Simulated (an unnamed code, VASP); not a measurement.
# Re: VASP beside the unnamed code

```
Re
1.0
    -2.05349    2.05349    1.07715
     2.05349   -2.05349    1.07715
     2.05349    2.05349   -1.07715
Re
2
Direct
  0.62500 0.87500 0.75000
  0.37500 0.12500 0.25000
```

Change from the starting cell: volume scaled by 0.55, PAW files.

Alike in both runs: task single point; functional PBE; k mesh 18 × 18 × 18; occupations fermi-dirac, width 0.1 eV; no spin polarisation.

|  | VASP | unnamed code |
| --- | --- | --- |
| version | VASP 6.6.1 | unnamed code |
| potentials or method | VASP PAW PBE potentials, release 64 (Re) | PAW with the unnamed code's default frozen-core files, scalar-relativistic |
| plane-wave cutoff (eV) | 500 | 420 |
| valence electrons in the cell | 14 | 30 |

The unnamed code gave:

* pressure (GPa): 600.6
* traceless stress, the component that is largest in VASP (GPa): -0.14

Question: Estimate VASP's values.

Answer: Pressure (GPa): 581.4; traceless stress, the component that is largest in VASP (GPa): 0.52.

Both programs put the cell under a high pressure, so it lies far from rest at this level. The functional is the same, so the differences come from potentials, cutoffs and numerics. VASP's potentials hold 14 valence electrons a cell and the unnamed code's 30, so a difference there can come from the potentials and not from the codes.

Neither program's run includes spin-orbit coupling. Noted on VASP's run: the cell as given lies far from equilibrium.

Time and hardware:

|  | VASP | unnamed code |
| --- | --- | --- |
| wall time | not given | 13 s |
| run on | 4 cores (one MPI rank each) | 1 thread |
| processor | Intel Xeon Platinum 8375C (Ice Lake) | Arm Neoverse V1 |
| launch command | `mpirun -np 4 vasp_std > vasp.out` | `dft run input.yaml --threads 1 --pin off --max-ram 2048MiB --backend cpu --events-out ev --progress --plain --runs-dir out` |

Each run was timed once on a shared host, so it is rough. A run may also have computed things that aren't shown. The unnamed code was a development build.
